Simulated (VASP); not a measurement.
MgO, 2 atoms in the cell. Symmetry: Fm-3m, No. 225, cubic system. The conventional cell has a = 4.214 Å, b = 4.214 Å, c = 4.214 Å, α = 90.00°, β = 90.00°, γ = 90.00°. Within 2.8 Å of Mg (site symmetry m-3m) lie 6 O at 2.11 Å. O (site symmetry m-3m) has 6 Mg at 2.11 Å within 2.8 Å. 

* Program: VASP 6.6.1
* Task: relaxation of cell and atoms
* Functional: HSE06
* Potentials or basis: VASP PAW PBE potentials, release 64 (Mg, O)
* Cutoff: 600 eV
* k mesh: 6 × 6 × 6
* Occupations: gaussian, width 0.02 eV
* Spin: no spin polarisation
* Dipole correction: no
* Grid for exact exchange (PRECFOCK): Normal
* Further INCAR settings: ALGO = Normal; EDIFF = 1e-07; IBRION = 2; EDIFFG = -0.003; NSW = 50; ISIF = 3
* Share of exact exchange: 0.25
* Screening parameter: 0.2079 1/Å

Potentials or basis: VASP PAW PBE potentials, release 64 (Mg, O).

The run is started by

```console
$ cat potpaw_PBE.64/Mg/POTCAR potpaw_PBE.64/O/POTCAR > POTCAR
$ cp INCAR.step1 INCAR
$ mpirun -np 1 vasp_std > vasp.out
$ cp INCAR.step2 INCAR
$ mpirun -np 1 vasp_std > vasp.out
```

Hardware: 1 thread of Oxide Virtual Turin-like Processor (shared host).

**Question.** How long does it take, and how much memory?

**Answer.** Run time: 19 min on 1 thread of Oxide Virtual Turin-like Processor, with other jobs on the host, peak memory 0.22 GiB. Counts: k points 16, ion steps 3.
